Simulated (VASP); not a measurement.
Here is a VASP 6.6.1 calculation.

Contents of INCAR:

```
  ALGO = Normal
  EDIFF = 1E-8
  ENCUT = 520
  GGA = PE
  GGA_COMPAT = False
  ISIF = 2
  ISMEAR = -1
  LASPH = True
  LCHARG = False
  LEFG = True
  LREAL = False
  LWAVE = False
  NBANDS = 34
  NELM = 120
  PREC = Accurate
  SIGMA = 0.01
```

Contents of KPOINTS:

```
k-points
0
Gamma
  6 6 5
```

Contents of POSCAR:

```
SiO2
1.0
    4.9163600000      0.0000000000      0.0000000000
   -2.4581800000      4.2576926541      0.0000000000
    0.0000000000      0.0000000000      5.4084000000
Si O
3 6
Direct
    0.4697300000      0.0000000000      0.6666666667
    0.0000000000      0.4697300000      0.3333333333
    0.5302700000      0.5302700000      0.0000000000
    0.4135400000      0.2675800000      0.7855800000
    0.7324200000      0.1459600000      0.4522466667
    0.8540400000      0.5864600000      0.1189133333
    0.2675800000      0.4135400000      0.2144200000
    0.1459600000      0.7324200000      0.5477533333
    0.5864600000      0.8540400000      0.8810866667
```

Potentials or basis: VASP PAW PBE potentials, release 64 (Si, O).

Launch:

```sh
$ cat potpaw_PBE.64/Si/POTCAR potpaw_PBE.64/O/POTCAR > POTCAR
$ mpirun -np 1 vasp_std > vasp.out
```

(1) Predict the pressure.

(2) Estimate the band gap on the k mesh.

(3) What does it give for the largest force?

Answers

(1) 7.1 GPa.

(2) 5.99 eV (least direct gap 6.31 eV).

(3) 0.356 eV/Å.

Caveat: the cell stands under pressure; without QUAD_EFG the Cq values of the log hold for a quadrupole moment of 1 mb, not for the nuclei.

Time and hardware: the VASP run behind this (9 atoms in its input) took 2.1 min on one MPI rank of Intel Xeon 8481C. The host was shared, so the time is rough.
